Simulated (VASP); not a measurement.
Wanted: the native input for a VASP 6.6.1 run.

```
Task                   : single point
Functional             : PBE
Potentials or basis    : VASP PAW PBE potentials, release 64 (K_sv, I)
Cutoff                 : 520 eV
k mesh                 : 6 × 6 × 3
Occupations            : gaussian, width 0.02 eV
Spin                   : no spin polarisation
Dipole correction      : no
Further INCAR settings : ALGO = Normal; EDIFF = 1e-07; NBANDS = 24
```

The structure of KI lies in POSCAR:

```
KI
1.0
    4.9356398482      0.0000000000      0.0000000000
   -2.4678199241      4.2743894925      0.0000000000
    0.0000000000      0.0000000000      8.8605241501
K I
2 2
Direct
    0.0000000000      0.0000000000      0.0000000000
    0.3333333333      0.6666666667      0.5000000000
    0.6666666667      0.3333333333      0.2500000000
    0.6666666667      0.3333333333      0.7500000000
```

One way to write it, as run:

INCAR

```
SYSTEM = KI
  ALGO = Normal
  EDIFF = 1E-7
  ENCUT = 520
  GGA = PE
  ISIF = 2
  ISMEAR = 0
  LASPH = .True.
  LCHARG = .True.
  LELF = .True.
  LREAL = .False.
  LVHAR = .True.
  LWAVE = .False.
  NBANDS = 24
  NELM = 60
  PREC = Accurate
  SIGMA = 0.02
```

KPOINTS

```
k-points
0
Gamma
  6 6 3
  0 0 0
```

Potentials or basis: VASP PAW PBE potentials, release 64 (K_sv, I).

Command:

```sh
$ cat potpaw_PBE.64/K_sv/POTCAR potpaw_PBE.64/I/POTCAR > POTCAR
$ mpirun -np 1 vasp_std > vasp.out
```

Results of the run:

| Property | Result |
| --- | --- |
| Pressure | 0.0 GPa |
| Band gap on the k mesh | 3.54 eV (least direct gap 3.55 eV) |

Caveat: spin-orbit coupling is left out, which moves the levels of the heavy elements.

Run time: 72 s on 1 thread of Intel(R) Xeon(R) Platinum 8488C (Sapphire Rapids), on a shared host, peak memory 0.32 GiB.
